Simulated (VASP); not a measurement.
Na, 3 atoms in the cell. The structure is monoclinic, space group C2/m (No. 12). Conventional cell: a = 6.393 Å, b = 3.713 Å, c = 9.614 Å, α = 90.00°, β = 103.07°, γ = 90.00°. Within 4.9 Å of Na (site symmetry 2/m) lie 12 Na at 3.70 to 3.79 Å. Na (site symmetry m) has 12 Na at 3.70 to 3.79 Å within 4.9 Å. 

- Program: VASP 6.6.1
- Task: single point
- Functional: r2SCAN
- Potentials or basis: VASP PAW PBE potentials, release 64 (Na_pv)
- Cutoff: 550 eV
- k mesh: 6 × 6 × 2
- Occupations: gaussian, width 0.1 eV
- Spin: no spin polarisation
- Dipole correction: no
- Further INCAR settings: ALGO = Normal; EDIFF = 1e-06; NBANDS = 18

Potentials or basis: VASP PAW PBE potentials, release 64 (Na_pv).

The run is started by

```sh
$ cat potpaw_PBE.64/Na_pv/POTCAR > POTCAR
$ cp INCAR.step1 INCAR
$ mpirun -np 1 vasp_std > vasp.out
$ cp INCAR.step2 INCAR
$ mpirun -np 1 vasp_std > vasp.out
```

Hardware: 1 thread of Intel Xeon 8481C (shared host).

Q: Estimate the wall time of this run.

A: Wall time 5.8 min on 1 thread of Intel Xeon 8481C, on a shared host, peak memory 0.25 GiB. Counts: k points 26.
